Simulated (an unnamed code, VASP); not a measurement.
**PbO2: VASP beside the unnamed code**

```
Pb O
1.0
     3.22666    0.00000    0.00000
    -1.61333    2.79437    0.00000
     0.00000    0.00000   29.16054
Pb O
1 2
Direct
  0.33333 0.66667 0.30864
  0.66667 0.33333 0.35214
  0.66667 0.33333 0.26513
```

Alike in both runs: task single point; functional PBE; k mesh 12 × 12 × 1; occupations fermi-dirac, width 0.02 eV; no spin polarisation.

```csv
,VASP,unnamed code
version,VASP 6.6.1,unnamed code
potentials or method,"VASP PAW PBE potentials, release 64 (Pb_d, O)","plane waves, PAW"
plane-wave cutoff (eV),520,420
valence electrons in the cell,26,26
```

The unnamed code gave:

| Quantity | Value |
| --- | --- |
| rms of the force components (eV/Å) | 0.224 |

Estimate VASP's values.

rms of the force components (eV/Å): 0.243.

Atom by atom the forces differ by 0.019 eV/Å (rms over components).

Neither program's run includes spin-orbit coupling.

How long it took:

|  | VASP | unnamed code |
| --- | --- | --- |
| wall time | not given | 6.9 s |
| run on | 1 core | 2 threads |
| processor | Intel Xeon Platinum 8559C (Emerald Rapids) | Arm Neoverse V1 |
| launch command | `mpirun -np 1 vasp_std > vasp.out` | `dft run input.yaml --threads 2 --pin off --max-ram 2764MiB --backend cpu --events-out ev --progress --plain --runs-dir out` |

Each run was timed once on a host shared with other jobs, which can slow it. A run may also have computed things that aren't shown. The unnamed code was a development build.
